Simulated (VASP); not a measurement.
# FeNi (P4/mmm) in VASP: further runs

Runs on FeNi. Level: PBEsol. Tasks: single point.

Program: VASP 6.6.1. These are calculated values, not measurements. Logs are shortened: lines on timing, memory, paths and dates and some standing lists are left out, and cuts for length are marked.

## (1) The cell of the first run

Symmetry: P4/mmm, No. 123, tetragonal system. Conventional cell: a = 2.488 Å, b = 2.488 Å, c = 3.462 Å, α = 90.00°, β = 90.00°, γ = 90.00°. Fe (site symmetry 4/mmm) has 8 Ni at 2.47 Å and 4 Fe at 2.49 Å within 3.3 Å. Ni (site symmetry 4/mmm) has 8 Fe at 2.47 Å and 4 Ni at 2.49 Å within 3.3 Å.

## (2) Single point, PBEsol, collinear spin, ferromagnetic start (uniaxial strain along c: -2.0 %, then relaxed in part)

Input file INCAR:

```
SYSTEM = FeNi
PREC = Accurate
ENCUT = 520
EDIFF = 1E-6
ISMEAR = 0
SIGMA = 0.1
LREAL = .False.
LASPH = .True.
NELM = 150
ALGO = Normal
ISIF = 2
LWAVE = .False.
LCHARG = .True.
ISPIN = 2
MAGMOM = 2.79 0.75
LORBIT = 11
LMAXMIX = 4
GGA = PS
LELF = .True.
LVHAR = .True.
NBANDS = 20
```

Input file KPOINTS:

```
regular mesh
0
Gamma
  16 16 12
  0 0 0
```

Input file POSCAR:

```
FeNi
1.0
    2.4875955882      0.0000000000      0.0000000000
    0.0000000000      2.4875955882      0.0000000000
    0.0000000000      0.0000000000      3.4622756655
Fe Ni
1 1
Direct
    0.0000000000      0.0000000000      0.0000000000
    0.5000000000      0.5000000000      0.5000000000
```

Potentials or basis: VASP PAW PBE potentials, release 64 (Fe, Ni).

On the command line:

```bash
> cat potpaw_PBE.64/Fe/POTCAR potpaw_PBE.64/Ni/POTCAR > POTCAR
> mpirun -np 1 vasp_std > vasp.out
```

OUTCAR:

```text
SYSTEM = FeNi
   PREC = Accurate
   ENCUT = 520
   EDIFF = 1E-6
   ISMEAR = 0
   LREAL = .False.
   LASPH = .True.
   NELM = 150
   ISIF = 2
   ISPIN = 2
   LORBIT = 11
   GGA = PS

 ion  position               nearest neighbor table
   1  0.000  0.000  0.000-   2 2.47   2 2.47   2 2.47   2 2.47   2 2.47   2 2.47   2 2.47   2 2.47

   2  0.500  0.500  0.500-   1 2.47   1 2.47   1 2.47   1 2.47   1 2.47   1 2.47   1 2.47   1 2.47

  LATTYP: Found a simple tetragonal cell.
 ALAT       =     2.4875955882
 C/A-ratio  =     1.3918161304

  Lattice vectors:

 A1 = (   2.4875955882,   0.0000000000,   0.0000000000)
 A2 = (   0.0000000000,   2.4875955882,   0.0000000000)
 A3 = (   0.0000000000,   0.0000000000,   3.4622756655)

Analysis of symmetry for initial positions (statically):
=====================================================================
 Subroutine PRICEL returns:
 Original cell was already a primitive cell.

 Routine SETGRP: Setting up the symmetry group for a
 simple tetragonal supercell.

 Subroutine GETGRP returns: Found 16 space group operations
 (whereof 16 operations were pure point group operations)
 out of a pool of 16 trial point group operations.

The static configuration has the point symmetry D_4h.

Analysis of symmetry for dynamics (positions and initial velocities):
=====================================================================
 Subroutine PRICEL returns:
 Original cell was already a primitive cell.

 Routine SETGRP: Setting up the symmetry group for a
 simple tetragonal supercell.

 Subroutine GETGRP returns: Found 16 space group operations
 (whereof 16 operations were pure point group operations)
 out of a pool of 16 trial point group operations.

The dynamic configuration has the point symmetry D_4h.

Analysis of structural, dynamic, and magnetic symmetry:
=====================================================================
 Subroutine PRICEL returns:
 Original cell was already a primitive cell.

 Routine SETGRP: Setting up the symmetry group for a
 simple tetragonal supercell.

 Subroutine GETGRP returns: Found 16 space group operations
 (whereof 16 operations were pure point group operations)
 out of a pool of 16 trial point group operations.

The overall configuration has the point symmetry D_4h.

 Subroutine INISYM returns: Found 16 space group operations
 (whereof 16 operations are pure point group operations),
 and found     1 'primitive' translations

----------------------------------------------------------------------------------------

                                     Primitive cell

  volume of cell :      21.4250

  direct lattice vectors                    reciprocal lattice vectors
     2.487595588  0.000000000  0.000000000     0.401994603  0.000000000  0.000000000
     0.000000000  2.487595588  0.000000000     0.000000000  0.401994603  0.000000000
     0.000000000  0.000000000  3.462275665     0.000000000  0.000000000  0.288827377

  length of vectors
     2.487595588  2.487595588  3.462275665     0.401994603  0.401994603  0.288827377

  position of ions in fractional coordinates (direct lattice)
     0.000000000  0.000000000  0.000000000
     0.500000000  0.500000000  0.500000000

  ion indices of the primitive-cell ions
   primitive index   ion index
                 1           1
                 2           2

----------------------------------------------------------------------------------------

 KPOINTS: regular mesh

Automatic generation of k-mesh.
 Grid dimensions read from file:
 generate k-points for:   16   16   12

 Generating k-lattice:

  Cartesian coordinates                     Fractional coordinates (reciprocal lattice)
     0.025124663  0.000000000  0.000000000     0.062500000  0.000000000  0.000000000
     0.000000000  0.025124663  0.000000000     0.000000000  0.062500000  0.000000000
     0.000000000  0.000000000  0.024068948     0.000000000  0.000000000  0.083333333

  Length of vectors
     0.025124663  0.025124663  0.024068948

  Shift w.r.t. Gamma in fractional coordinates (k-lattice)
     0.000000000  0.000000000  0.000000000

 Subroutine IBZKPT returns following result:
 ===========================================

 Found    315 irreducible k-points:

 Following reciprocal coordinates:
            Coordinates               Weight
  0.000000  0.000000  0.000000      1.000000
  0.062500  0.000000  0.000000      4.000000
  0.125000  0.000000  0.000000      4.000000
  0.187500  0.000000  0.000000      4.000000
  0.250000  0.000000  0.000000      4.000000
  0.312500  0.000000  0.000000      4.000000
[... 16 lines left out ...]
  0.437500  0.125000  0.000000      8.000000
  0.500000  0.125000  0.000000      4.000000
 [... further k-points ...]
   k-points           NKPTS =    315   k-points in BZ     NKDIM =    315   number of bands    NBANDS=     20
   number of dos      NEDOS =    301   number of ions     NIONS =      2
   total plane-waves  NPLWV =  11200
   dimension x,y,z NGX =    20 NGY =   20 NGZ =   28
   dimension x,y,z NGXF=    40 NGYF=   40 NGZF=   56
   ions per type =               1   1
   NGX,Y,Z   is equivalent  to a cutoff of  13.37, 13.37, 13.44 a.u.
   NGXF,Y,Z  is equivalent  to a cutoff of  26.73, 26.73, 26.89 a.u.
 SYSTEM =  FeNi
   PREC   = accura    normal or accurate (medium, high low for compatibility)
   ISTART =      0    job   : 0-new  1-cont  2-samecut
   ICHARG =      2    charge: 1-file 2-atom 10-const
   ISPIN  =      2    spin polarized calculation?
   LNONCOLLINEAR =      F non collinear calculations
   LSORBIT =      F    spin-orbit coupling
   LASPH  =      T    aspherical Exc in radial PAW
   ENCUT  =  520.0 eV  38.22 Ry    6.18 a.u.   4.63  4.63  6.44*2*pi/ulx,y,z
   NELM   =    150;   NELMIN=  2; NELMDL= -5     # of ELM steps
   EDIFF  = 0.1E-05   stopping-criterion for ELM
   LREAL  =      F    real-space projection
   EDIFFG = 0.1E-04   stopping-criterion for IOM
   NSW    =      0    number of steps for IOM
   IBRION =     -1    ionic relax: 0-MD 1-quasi-New 2-CG
   NFREE  =      0    steps in history (QN), initial steepest desc. (CG)
   ISIF   =      2    stress and relaxation
   ISYM   =      2    0-nonsym 1-usesym 2-fastsym
   POTIM  = 0.5000    time-step for ionic-motion
   TEBEG  =    0.0;   TEEND  =   0.0 temperature during run
   PSTRESS=    0.0 pullay stress
   NELECT =      18.0000    total number of electrons
   NUPDOWN=      -1.0000    fix difference up-down
   EMIN   =  10.00;   EMAX   =-10.00  energy-range for DOS
   EFERMI =   0.00;   METHOD = LEGACY
   ISMEAR =     0;   SIGMA  =   0.10  broadening in eV -4-tet -1-fermi 0-gaus
   EFERMI_NEDOS =   21; number of points for ismear=-14 and -15
   IALGO  =     38    algorithm
   IMIX   =      4    mixing-type and parameters
     AMIX     =   0.40;   BMIX     =  1.00
     AMIX_MAG =   1.60;   BMIX_MAG =  1.00
  volume/ion in A,a.u.               =      10.71        72.29
  Fermi-wavevector in a.u.,A,eV,Ry     =   1.544751  2.919157 32.466996  2.386257
  Thomas-Fermi vector in A             =   2.650228
   LORBIT       =     11    0 simple, 1 ext, 2 COOP (PROOUT), +10 PAW based schemes
   GGA     = PS    functional components
   LHFCALC =     F    Hartree Fock is set to
   AEXX    =    0.0000 exact exchange contribution
   IVDW    =     0    specifies the selected vdW correction
   LEPSILON=     F    determine dielectric tensor
   LRPA    =     F    only Hartree local field effects (RPA)
 spin polarized calculation
 Gauss-broadening in eV      SIGMA  =   0.10
  energy-cutoff  :      520.00
  volume of cell :       21.43
 maximum number of plane-waves:       604
 NGX is ok and might be reduce to    20

 number of electron      18.0000003 magnetization       3.1910650

 Free energy of the ion-electron system (eV)
  ---------------------------------------------------
  ext. energy  EPLUGINS =         0.00000000
  ---------------------------------------------------
  free energy    TOTEN  =       -15.15830450 eV

  energy without entropy =      -15.15150919  energy(sigma->0) =      -15.15490685

 E-fermi :   8.0147     XC(G=0): -13.5648

 val. band max:        8.0064166002   @ k =   0.1250   0.1250   0.0833
 cond. band min:       8.0200407978   @ k =   0.3125   0.0625   0.5000
 fundamental gap:      0.0136241976
 Fermi energy:         8.0147341671

 spin component 1

 k-point     1 :       0.0000    0.0000    0.0000
  band No.  band energies     occupation
      1      -1.1949      1.00000
      2       2.6576      1.00000
      3       3.3304      1.00000
      4       5.3220      1.00000
      5       5.3220      1.00000
      6       5.4442      1.00000
[... 12 lines left out ...]
     19      35.5668      0.00000
     20      35.6299      0.00000
[... 507 lines left out ...]
 k-point    24 :       0.5000    0.1250    0.0000
  band No.  band energies     occupation
      1       3.5347      1.00000
      2       3.5733      1.00000
      3       4.2775      1.00000
      4       4.5082      1.00000
      5       4.7717      1.00000
      6       4.8116      1.00000
[... 12 lines left out ...]
     19      35.7529      0.00000
     20      36.0324      0.00000

 [... further k-points ...]

 spin component 2

 k-point     1 :       0.0000    0.0000    0.0000
  band No.  band energies     occupation
      1      -1.0394      1.00000
      2       3.7487      1.00000
      3       4.4445      1.00000
      4       6.5040      1.00000
      5       6.5040      1.00000
      6       7.0696      1.00000
[... 12 lines left out ...]
     19      35.7990      0.00000
     20      35.8126      0.00000
[... 507 lines left out ...]
 k-point    24 :       0.5000    0.1250    0.0000
  band No.  band energies     occupation
      1       4.0124      1.00000
      2       4.2780      1.00000
      3       5.2426      1.00000
      4       5.6684      1.00000
      5       5.8439      1.00000
      6       6.4073      1.00000
[... 12 lines left out ...]
     19      35.8850      0.00000
     20      36.1183      0.00000

 [... further k-points ...]
[... 5 lines left out ...]
  --------------------------------------------------------------------------------------
  -------------------------------------------------------------------------------------
  Total        0.0174696      0.0174696      0.5961476      0.0000000     -0.0000000      0.0000000
  in kB        1.3063858      1.3063858     44.5803173      0.0000000     -0.0000000      0.0000000
  external PRESSURE =      15.7310296 kB  Pullay stress =       0.0000000 kB

 VOLUME and BASIS-vectors are now :
 -----------------------------------------------------------------------------
  energy-cutoff  :      520.00
  volume of cell :       21.43
      direct lattice vectors                 reciprocal lattice vectors
     2.487595588  0.000000000  0.000000000     0.401994603  0.000000000  0.000000000
     0.000000000  2.487595588  0.000000000     0.000000000  0.401994603  0.000000000
     0.000000000  0.000000000  3.462275665     0.000000000  0.000000000  0.288827377

 POSITION                                       TOTAL-FORCE (eV/Angst)
 -----------------------------------------------------------------------------------
      0.00000      0.00000      0.00000         0.000000      0.000000      0.000000
      1.24380      1.24380      1.73114         0.000000      0.000000      0.000000
 -----------------------------------------------------------------------------------
    total drift:                               -0.000000      0.000000      0.000000

  FREE ENERGIE OF THE ION-ELECTRON SYSTEM (eV)
  ---------------------------------------------------
  free  energy   TOTEN  =       -15.1583045048 eV

  energy  without entropy=      -15.1515091894  energy(sigma->0) =      -15.15490685

 total charge

# of ion       s       p       d       tot
------------------------------------------
    1        0.496   0.549   6.232   7.276
    2        0.541   0.584   8.332   9.457
--------------------------------------------------
tot          1.037   1.133  14.564  16.734

 magnetization (x)

# of ion       s       p       d       tot
------------------------------------------
    1       -0.001  -0.020   2.571   2.551
    2       -0.027  -0.060   0.713   0.626
--------------------------------------------------
tot         -0.028  -0.080   3.285   3.176
```

Run time: 2.7 min. Hardware: 1 thread of Intel Xeon Platinum 8488C (Sapphire Rapids), shared host; peak memory 0.32 GiB.

Results:

```yaml
Free_energy: -15.1583 eV
Pressure: 1.6 GPa
Net_moment: 3.19 μB per cell
Site_moments: Fe +2.55; Ni +0.63 μB
Valence_electrons_inside_the_program's_atomic_spheres: Fe 7.28; Ni 9.46
```

Caveat: the cell differs from its parent crystal (uniaxial strain along c: -2.0 %, then relaxed in part); the PAW data sets were made with another functional, which shifts forces and pressure a little.

(Continued in part 2 of 2.)
